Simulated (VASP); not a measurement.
Crystal: YPd3.

```
Y Pd
1.0
     4.12835    0.00000    0.00000
     0.00000    4.12835    0.00000
     0.00000    0.00000    4.12835
Y Pd
1 3
Direct
  0.00000 0.00000 0.00000
  0.00000 0.50000 0.50000
  0.50000 0.00000 0.50000
  0.50000 0.50000 0.00000
```

```yaml
Program: VASP 6.6.1
Task: relaxation of cell and atoms
Functional: PBEsol
Potentials_or_basis: VASP PAW PBE potentials, release 64 (Y_sv, Pd)
Cutoff: 500 eV
k_mesh: 10 × 10 × 10
Occupations: gaussian, width 0.1 eV
Spin: no spin polarisation
```

At the start: pressure -6.8 GPa; volume 17.59 Å³/atom.

Question: Where does the relaxation end?

Answer: Over 6 steps the energy falls by 20.3 meV/atom and the volume is 16.68 Å³/atom (-5.2 %); space group Pm-3m (No. 221, to 0.1 Å) before and after.

The path:
```tsv
step	energy change (eV)	largest force (eV/Å)	pressure (GPa)	volume (Å³)
1	0.0000	0.0000	-6.79	70.36
2	0.0228	0.0000	9.57	63.04
3	-0.0813	0.0000	-0.08	66.76
4	-0.0813	0.0000	0.07	66.69
5	-0.0813	0.0000	-0.07	66.76
6	-0.0813	0.0000	0.00	66.72
```

Final structure:
```
Y Pd
1.0
     4.05594    0.00000    0.00000
     0.00000    4.05594    0.00000
     0.00000    0.00000    4.05594
Y Pd
1 3
Direct
  0.00000 0.00000 0.00000
  0.00000 0.50000 0.50000
  0.50000 0.00000 0.50000
  0.50000 0.50000 0.00000
```

Caveat: the PAW data sets were made with another functional, which shifts forces and pressure a little.

The PBEsol cell relaxation behind this (4 atoms in its input) took 4.9 min on one MPI rank of AMD EPYC 9R45 (Zen 5). The command was `mpirun -np 1 vasp_std > vasp.out`. The host was shared, so the time is rough.
